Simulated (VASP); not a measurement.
A run of VASP 6.6.1 is set up as follows.

The input INCAR:

```
SYSTEM = In3GaP2
PREC = Accurate
ENCUT = 600
EDIFF = 1E-6
ISMEAR = 0
SIGMA = 0.1
LREAL = .False.
LASPH = .True.
NELM = 100
ALGO = Normal
ISIF = 3
LWAVE = .False.
LCHARG = .False.
GGA = PE
IBRION = 2
NSW = 100
EDIFFG = -0.01
```

Contents of KPOINTS:

```
regular mesh
0
Gamma
  6 6 10
  0 0 0
```

Contents of POSCAR:

```
In3GaP2
1.0
    6.5910772248      0.0000000000      0.0000000000
   -3.2955386124      5.7080403150      0.0000000000
    0.0000000000      0.0000000000      4.0613210912
In Ga P
3 1 2
Direct
    0.5000000000      0.5000000000      0.4502300633
    0.5000000000      0.0000000000      0.4502300633
    0.0000000000      0.5000000000      0.4502300633
    0.0000000000      0.0000000000      0.9417466864
    0.6666666667      0.3333333333      0.9506000369
    0.3333333333      0.6666666667      0.9506000369
```

Potentials or basis: VASP PAW PBE potentials, release 64 (In_d, Ga_d, P).

Command:

```bash
$ cat potpaw_PBE.64/In_d/POTCAR potpaw_PBE.64/Ga_d/POTCAR potpaw_PBE.64/P/POTCAR > POTCAR
$ mpirun -np 1 vasp_std > vasp.out
```

**Question.** What does it give for the relaxed volume?

**Answer.** 26.08 Å³/atom.

**Question.** What does it give for the relaxed cell?

**Answer.** a = 6.874 Å, b = 6.874 Å, c = 3.823 Å, α = 90.00°, β = 90.00°, γ = 120.00°.

The path:
```csv
step,energy change (eV),largest force (eV/Å),pressure (GPa),volume (Å³)
1,0.0000,0.0064,0.52,152.80
2,-0.0255,0.0043,0.11,154.60
3,-0.0426,0.0027,-0.37,157.06
4,-0.0442,0.0025,-0.53,157.84
5,-0.0512,0.0019,0.14,155.76
6,-0.0515,0.0017,0.22,155.39
7,-0.0511,0.0015,0.45,154.67
8,-0.0515,0.0020,0.25,155.26
9,-0.0547,0.0016,0.19,155.61
10,-0.0599,0.0017,0.02,156.60
11,-0.0600,0.0016,0.05,156.37
12,-0.0601,0.0016,0.05,156.47
```

Caveat: spin-orbit coupling is left out, which moves the levels of the heavy elements.

The PBE cell relaxation behind this (6 atoms in its input) needed 18 min on one MPI rank of Intel Xeon 6975P-C (Granite Rapids). The host was shared with other jobs.
